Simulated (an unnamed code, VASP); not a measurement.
CaO in VASP and in the unnamed code

The input POSCAR:

```
CaO
1.0
    2.9032089656      0.0000000000      0.0000000000
    0.0000000000      2.9032089656      0.0000000000
    0.0000000000      0.0000000000      2.9032089656
Ca O
1 1
Direct
    0.0000000000      0.0000000000      0.0000000000
    0.5000000000      0.5000000000      0.5000000000
```

INCAR.step1

```
PREC = Accurate
ENCUT = 520
EDIFF = 1E-5
ISMEAR = 0
SIGMA = 0.01
LREAL = F
LASPH = T
NELM = 80
ALGO = Normal
ISIF = 2
LWAVE = T
LCHARG = F
NBANDS = 15
GGA = PE
```

Contents of INCAR.step2:

```
PREC = Accurate
ENCUT = 520
EDIFF = 1E-7
ISMEAR = 0
SIGMA = 0.01
LREAL = F
LASPH = T
NELM = 80
ALGO = Normal
ISIF = 2
LWAVE = F
LCHARG = F
GGA = PE
LHFCALC = T
HFSCREEN = 0.2079
PRECFOCK = Normal
NBANDS = 15
ISTART = 1
```

The input KPOINTS:

```
regular mesh
0
Gamma
  6 6 6
```

Input for the unnamed code:

```yaml
crystal:
  lattice:
    - [2.9032089656, 0.0, 0.0]
    - [0.0, 2.9032089656, 0.0]
    - [0.0, 0.0, 2.9032089656]
  atoms:
    - { symbol: Ca, position: [0.0, 0.0, 0.0] }
    - { symbol: O, position: [0.5, 0.5, 0.5] }
kpoints:
  mp_grid: { grid: [6, 6, 6] }
  band_path:
    path:
      - [0.0, 0.0, 0.0]
      - [0.0, 0.5, 0.0]
      - [0.5, 0.5, 0.0]
      - [0.5, 0.5, 0.5]
      - [0.0, 0.5, 0.5]
    npoints: 1
hamiltonian:
  xc: hse06
scf:
  occupations: { method: fixed }
  n_extra_bands: 4
output:
  forces: true
  stress: true
  eigenvalues: true
  write_density: true
  write_potential: true
  elf: true
  volumetric_format: npy
```

Alike in both runs: task single point; functional HSE06; k mesh 6 × 6 × 6; no spin polarisation.

```csv
,VASP,unnamed code
version,VASP 6.6.1,unnamed code
potentials or method,"VASP PAW PBE potentials, release 64 (Ca_sv, O)","plane waves, PAW"
plane-wave cutoff (eV),520,420
occupations,"gaussian, width 0.01 eV",fixed
valence electrons in the cell,16,16
```

```csv
,VASP,unnamed code,unnamed code less VASP
gap on the k mesh at the Fermi level (eV),4.47,4.48,+0.009
pressure (GPa),1.3,0.5,-0.81
```

The unnamed code's warnings: stress exchange threshold loose, stress scf threshold loose.

Cost of the runs:

|  | VASP | unnamed code |
| --- | --- | --- |
| wall time | not given | 17 s |
| run on | 1 core | 2 threads |
| processor | Intel Xeon 8259CL | Arm Neoverse V1 |
| launch command | `mpirun -np 1 vasp_std > vasp.out` | `dft run input.yaml --threads 2 --pin off --max-ram 2211MiB --backend cpu --events-out ev --progress --plain --runs-dir out` |

Each time is that of a single run on a host shared with other jobs, which can slow it. A run may also have computed things that aren't shown. The unnamed code was a development build.
